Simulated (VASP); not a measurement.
# TeRu (P4/mmm) in VASP: notebook

TeRu is run at these levels: PBE; tasks: single point.

All numbers are computed with VASP 6.6.1; they aren't measurements. Logs are shortened: lines on timing, memory, paths and dates and some standing lists are left out, and cuts for length are marked.

## 1. The cell of the first run

The structure is tetragonal, space group P4/mmm (No. 123). Conventional cell: a = 2.925 Å, b = 2.925 Å, c = 6.136 Å, α = 90.00°, β = 90.00°, γ = 90.00°. Te (site symmetry 4/mmm) has 4 Ru at 2.07 Å within 2.7 Å. Within 2.7 Å of Ru (site symmetry 4/mmm) lie 4 Te at 2.07 Å.

The cell was generated, and may not be a known phase.

## 2. Single point, PBE

File INCAR:

```
PREC = Accurate ; ENCUT = 500
EDIFF = 1E-6 ; ISMEAR = 0
SIGMA = 0.1 ; LREAL = F
LASPH = T ; NELM = 120
ALGO = Normal ; ISIF = 2
LWAVE = F ; LCHARG = T
GGA = PE ; LELF = T
LVHAR = T ; NBANDS = 17
GGA_COMPAT = F
```

File KPOINTS:

```
regular mesh
0
Gamma
  6 6 4
```

File POSCAR:

```
TeRu
1.0
    2.9250133200      0.0000000000      0.0000000000
    0.0000000000      2.9250133200      0.0000000000
    0.0000000000      0.0000000000      6.1362296300
Te Ru
1 1
Direct
    0.5000000000      0.5000000000      0.0000000000
    0.0000000000      0.0000000000      0.0000000000
```

Potentials or basis: VASP PAW PBE potentials, release 64 (Te, Ru_pv).

Launch:

```
cat potpaw_PBE.64/Te/POTCAR potpaw_PBE.64/Ru_pv/POTCAR > POTCAR
mpirun -np 1 vasp_std > vasp.out
```

OUTCAR:

```text
PREC = Accurate
   ENCUT = 500
   EDIFF = 1E-6
   ISMEAR = 0
   LREAL = F
   LASPH = T
   NELM = 120
   ISIF = 2
   GGA = PE

 ion  position               nearest neighbor table
   1  0.500  0.500  0.000-   2 2.07   2 2.07   2 2.07   2 2.07
   2  0.000  0.000  0.000-   1 2.07   1 2.07   1 2.07   1 2.07

  LATTYP: Found a simple tetragonal cell.
 ALAT       =     2.9250133200
 C/A-ratio  =     2.0978467305

  Lattice vectors:

 A1 = (   2.9250133200,   0.0000000000,   0.0000000000)
 A2 = (   0.0000000000,   2.9250133200,   0.0000000000)
 A3 = (   0.0000000000,   0.0000000000,   6.1362296300)

Analysis of symmetry for initial positions (statically):
=====================================================================
 Subroutine PRICEL returns:
 Original cell was already a primitive cell.

 Routine SETGRP: Setting up the symmetry group for a
 simple tetragonal supercell.

 Subroutine GETGRP returns: Found 16 space group operations
 (whereof 16 operations were pure point group operations)
 out of a pool of 16 trial point group operations.

The static configuration has the point symmetry D_4h.

Analysis of symmetry for dynamics (positions and initial velocities):
=====================================================================
 Subroutine PRICEL returns:
 Original cell was already a primitive cell.

 Routine SETGRP: Setting up the symmetry group for a
 simple tetragonal supercell.

 Subroutine GETGRP returns: Found 16 space group operations
 (whereof 16 operations were pure point group operations)
 out of a pool of 16 trial point group operations.

The dynamic configuration has the point symmetry D_4h.

 Subroutine INISYM returns: Found 16 space group operations
 (whereof 16 operations are pure point group operations),
 and found     1 'primitive' translations

----------------------------------------------------------------------------------------

                                     Primitive cell

  volume of cell :      52.4998

  direct lattice vectors                    reciprocal lattice vectors
     2.925013320  0.000000000  0.000000000     0.341878785  0.000000000  0.000000000
     0.000000000  2.925013320  0.000000000     0.000000000  0.341878785  0.000000000
     0.000000000  0.000000000  6.136229630     0.000000000  0.000000000  0.162966522

  length of vectors
     2.925013320  2.925013320  6.136229630     0.341878785  0.341878785  0.162966522

  position of ions in fractional coordinates (direct lattice)
     0.500000000  0.500000000  0.000000000
     0.000000000  0.000000000  0.000000000

  ion indices of the primitive-cell ions
   primitive index   ion index
                 1           1
                 2           2

----------------------------------------------------------------------------------------

 KPOINTS: regular mesh

Automatic generation of k-mesh.
 Grid dimensions read from file:
 generate k-points for:    6    6    4

 Generating k-lattice:

  Cartesian coordinates                     Fractional coordinates (reciprocal lattice)
     0.056979798  0.000000000  0.000000000     0.166666667  0.000000000  0.000000000
     0.000000000  0.056979798  0.000000000     0.000000000  0.166666667  0.000000000
     0.000000000  0.000000000  0.040741630     0.000000000  0.000000000  0.250000000

  Length of vectors
     0.056979798  0.056979798  0.040741630

  Shift w.r.t. Gamma in fractional coordinates (k-lattice)
     0.000000000  0.000000000  0.000000000

 Subroutine IBZKPT returns following result:
 ===========================================

 Found     30 irreducible k-points:

 Following reciprocal coordinates:
            Coordinates               Weight
  0.000000  0.000000  0.000000      1.000000
  0.166667  0.000000  0.000000      4.000000
  0.333333  0.000000  0.000000      4.000000
  0.500000  0.000000  0.000000      2.000000
  0.166667  0.166667  0.000000      4.000000
  0.333333  0.166667  0.000000      8.000000
[... 16 lines left out ...]
  0.333333  0.000000  0.500000      4.000000
  0.500000  0.000000  0.500000      2.000000
 [... further k-points ...]
   k-points           NKPTS =     30   k-points in BZ     NKDIM =     30   number of bands    NBANDS=     17
   number of dos      NEDOS =    301   number of ions     NIONS =      2
   total plane-waves  NPLWV =  27648
   dimension x,y,z NGX =    24 NGY =   24 NGZ =   48
   dimension x,y,z NGXF=    48 NGYF=   48 NGZF=   96
   ions per type =               1   1
   NGX,Y,Z   is equivalent  to a cutoff of  13.64, 13.64, 13.00 a.u.
   NGXF,Y,Z  is equivalent  to a cutoff of  27.28, 27.28, 26.01 a.u.
 SYSTEM =  unknown system
   PREC   = accura    normal or accurate (medium, high low for compatibility)
   ISTART =      0    job   : 0-new  1-cont  2-samecut
   ICHARG =      2    charge: 1-file 2-atom 10-const
   ISPIN  =      1    spin polarized calculation?
   LNONCOLLINEAR =      F non collinear calculations
   LSORBIT =      F    spin-orbit coupling
   LASPH  =      T    aspherical Exc in radial PAW
   ENCUT  =  500.0 eV  36.75 Ry    6.06 a.u.   5.33  5.33 11.19*2*pi/ulx,y,z
   NELM   =    120;   NELMIN=  2; NELMDL= -5     # of ELM steps
   EDIFF  = 0.1E-05   stopping-criterion for ELM
   LREAL  =      F    real-space projection
   EDIFFG = 0.1E-04   stopping-criterion for IOM
   NSW    =      0    number of steps for IOM
   IBRION =     -1    ionic relax: 0-MD 1-quasi-New 2-CG
   NFREE  =      0    steps in history (QN), initial steepest desc. (CG)
   ISIF   =      2    stress and relaxation
   ISYM   =      2    0-nonsym 1-usesym 2-fastsym
   POTIM  = 0.5000    time-step for ionic-motion
   TEBEG  =    0.0;   TEEND  =   0.0 temperature during run
   PSTRESS=    0.0 pullay stress
   NELECT =      20.0000    total number of electrons
   NUPDOWN=      -1.0000    fix difference up-down
   EMIN   =  10.00;   EMAX   =-10.00  energy-range for DOS
   EFERMI =   0.00;   METHOD = LEGACY
   ISMEAR =     0;   SIGMA  =   0.10  broadening in eV -4-tet -1-fermi 0-gaus
   EFERMI_NEDOS =   21; number of points for ismear=-14 and -15
   IALGO  =     38    algorithm
   IMIX   =      4    mixing-type and parameters
     AMIX     =   0.40;   BMIX     =  1.00
     AMIX_MAG =   1.60;   BMIX_MAG =  1.00
  volume/ion in A,a.u.               =      26.25       177.14
  Fermi-wavevector in a.u.,A,eV,Ry     =   1.186768  2.242666 19.162685  1.408418
  Thomas-Fermi vector in A             =   2.322933
   LORBIT       =      0    0 simple, 1 ext, 2 COOP (PROOUT), +10 PAW based schemes
   GGA     = PE    functional components
   LHFCALC =     F    Hartree Fock is set to
   AEXX    =    0.0000 exact exchange contribution
   IVDW    =     0    specifies the selected vdW correction
   LEPSILON=     F    determine dielectric tensor
   LRPA    =     F    only Hartree local field effects (RPA)
 non-spin polarized calculation
 Gauss-broadening in eV      SIGMA  =   0.10
  energy-cutoff  :      500.00
  volume of cell :       52.50
 maximum number of plane-waves:      1359
 NGX is ok and might be reduce to    24

 number of electron      20.0000005 magnetization

 Free energy of the ion-electron system (eV)
  ---------------------------------------------------
  ext. energy  EPLUGINS =         0.00000000
  ---------------------------------------------------
  free energy    TOTEN  =         1.10227980 eV

  energy without entropy =        1.11883464  energy(sigma->0) =        1.11055722

 E-fermi :   6.8657     XC(G=0):  -8.5781

 val. band max:        6.8500843958   @ k =   0.5000   0.3333   0.0000
 cond. band min:       6.9082442570   @ k =   0.3333   0.0000   0.2500
 fundamental gap:      0.0581598612
 Fermi energy:         6.8656979619

 k-point     1 :       0.0000    0.0000    0.0000
  band No.  band energies     occupation
      1     -36.9144      2.00000
      2     -36.9144      2.00000
      3     -35.3285      2.00000
      4     -10.2634      2.00000
      5      -0.6609      2.00000
      6       0.8579      2.00000
[... 9 lines left out ...]
     16      17.9482      0.00000
     17      19.4573      0.00000

 k-point     2 :       0.1667    0.0000    0.0000
  band No.  band energies     occupation
      1     -37.0076      2.00000
      2     -36.8300      2.00000
      3     -35.3121      2.00000
      4      -9.5568      2.00000
      5      -0.9122      2.00000
      6       0.3201      2.00000
[... 9 lines left out ...]
     16      18.3251      0.00000
     17      19.4673      0.00000

 k-point     3 :       0.3333    0.0000    0.0000
  band No.  band energies     occupation
      1     -37.1897      2.00000
      2     -36.6584      2.00000
      3     -35.2792      2.00000
      4      -7.6617      2.00000
      5      -2.3168      2.00000
      6      -0.8115      2.00000
[... 9 lines left out ...]
     16      16.5835      0.00000
     17      17.3884      0.00000

 k-point     4 :       0.5000    0.0000    0.0000
  band No.  band energies     occupation
      1     -37.2786      2.00000
      2     -36.5710      2.00000
      3     -35.2627      2.00000
      4      -5.5610      2.00000
      5      -4.3855      2.00000
      6      -1.6914      2.00000
[... 9 lines left out ...]
     16      18.4782      0.00000
     17      19.4989      0.00000
[... 343 lines left out ...]
      1     -37.0076      2.00000
      2     -36.8300      2.00000
      3     -35.3121      2.00000
      4      -9.5548      2.00000
      5      -0.9118      2.00000
      6       0.2537      2.00000
[... 9 lines left out ...]
     16      18.4772      0.00000
     17      19.2338      0.00000

 k-point    23 :       0.3333    0.0000    0.5000
  band No.  band energies     occupation
      1     -37.1897      2.00000
      2     -36.6584      2.00000
      3     -35.2792      2.00000
      4      -7.6594      2.00000
      5      -2.3155      2.00000
      6      -0.8115      2.00000
[... 9 lines left out ...]
     16      16.3222      0.00000
     17      19.1388      0.00000

 k-point    24 :       0.5000    0.0000    0.5000
  band No.  band energies     occupation
      1     -37.2786      2.00000
      2     -36.5710      2.00000
      3     -35.2627      2.00000
      4      -5.5580      2.00000
      5      -4.3845      2.00000
      6      -1.6913      2.00000
[... 9 lines left out ...]
     16      16.0353      0.00000
     17      18.4953      0.00000

 [... further k-points ...]
[... 5 lines left out ...]
  --------------------------------------------------------------------------------------
  -------------------------------------------------------------------------------------
  Total       63.4315361     63.4315361     -0.0854514      0.0000000      0.0000000      0.0000000
  in kB     1935.7912004   1935.7912004     -2.6077885      0.0000000      0.0000000      0.0000000
  external PRESSURE =    1289.6582041 kB  Pullay stress =       0.0000000 kB

 VOLUME and BASIS-vectors are now :
 -----------------------------------------------------------------------------
  energy-cutoff  :      500.00
  volume of cell :       52.50
      direct lattice vectors                 reciprocal lattice vectors
     2.925013320  0.000000000  0.000000000     0.341878785  0.000000000  0.000000000
     0.000000000  2.925013320  0.000000000     0.000000000  0.341878785  0.000000000
     0.000000000  0.000000000  6.136229630     0.000000000  0.000000000  0.162966522

 POSITION                                       TOTAL-FORCE (eV/Angst)
 -----------------------------------------------------------------------------------
      1.46251      1.46251      0.00000         0.000000      0.000000      0.000000
      0.00000      0.00000      0.00000         0.000000      0.000000      0.000000
 -----------------------------------------------------------------------------------
    total drift:                                0.000000      0.000000     -0.000000

  FREE ENERGIE OF THE ION-ELECTRON SYSTEM (eV)
  ---------------------------------------------------
  free  energy   TOTEN  =         1.1022797960 eV

  energy  without entropy=        1.1188346367  energy(sigma->0) =        1.11055722
```

It took 27 s on 1 thread of Intel Xeon 8481C, shared host; peak memory 0.18 GiB.

Results:

```
Free energy            : 1.1023 eV
Pressure               : 129.0 GPa
Band gap on the k mesh : zero (bands 10 and 11 overlap by 1.93 eV)
```

Caveat: the stress differs along the axes, from -0 to 194 GPa; spin-orbit coupling is left out, which moves the levels of the heavy elements.

## 3. Single point, PBE

This run uses another cell than the first one, of 21.27 Å³/atom.

File INCAR:

```
SYSTEM = TeRu
ALGO = Normal ; EDIFF = 1E-6
ENCUT = 500 ; GGA = PE
GGA_COMPAT = .False. ; ISIF = 2
ISMEAR = 0 ; LASPH = .True.
LCHARG = .True. ; LELF = .True.
LREAL = .False. ; LVHAR = .True.
LWAVE = .False. ; NBANDS = 17
NELM = 120 ; PREC = Accurate
SIGMA = 0.1
```

File KPOINTS:

```
k-points
0
Gamma
  6 6 6
  0 0 0
```

File POSCAR:

```
TeRu
1.0
    3.7328812635      0.0000000000      0.0000000000
    0.0000000000      3.7328812635      0.0000000000
    0.0000000000      0.0000000000      3.0532986013
Te Ru
1 1
Direct
    0.5000000000      0.5000000000      0.0000000000
    0.0000000000      0.0000000000      0.0000000000
```

Potentials or basis: VASP PAW PBE potentials, release 64 (Te, Ru_pv).

Launch:

```
cat potpaw_PBE.64/Te/POTCAR potpaw_PBE.64/Ru_pv/POTCAR > POTCAR
mpirun -np 1 vasp_std > vasp.out
```

Run time: 22 s. Hardware: 1 thread of Intel Xeon 8481C, shared host; peak memory 0.17 GiB.

Results (log left out):

```
Free energy            : -10.8942 eV
Pressure               : 0.0 GPa
Band gap on the k mesh : zero (bands 10 and 11 overlap by 0.52 eV)
```

Stress tensor (GPa, compression positive):
```
 0.12  0.00  0.00
 0.00  0.12  0.00
 0.00  0.00 -0.23
```

Levels at points of the mesh, in eV from the Fermi level:
```csv
k point,band 7,band 8,band 9,band 10,band 11,band 12,band 13,band 14
"(0.00, 0.00, 0.00)",-1.97,-1.97,-1.67,0.07,0.07,2.27,2.41,8.25
"(0.50, 0.00, 0.00)",-2.27,-0.87,-0.63,0.09,4.10,4.13,4.36,6.50
"(0.50, 0.50, 0.00)",-2.14,-0.38,-0.25,-0.25,0.20,0.38,3.42,10.33
"(0.00, 0.00, 0.50)",-1.48,-1.48,-1.43,-0.21,-0.21,1.26,5.10,7.37
"(0.50, 0.00, 0.50)",-3.93,-1.32,-0.46,-0.19,0.80,2.54,5.37,7.14
"(0.50, 0.50, 0.50)",-3.05,-2.54,-2.54,-0.24,0.03,1.01,4.10,5.67
```

Caveat: spin-orbit coupling is left out, which moves the levels of the heavy elements.

The gap in the log of VASP goes by the Fermi energy; the results here count the filled bands.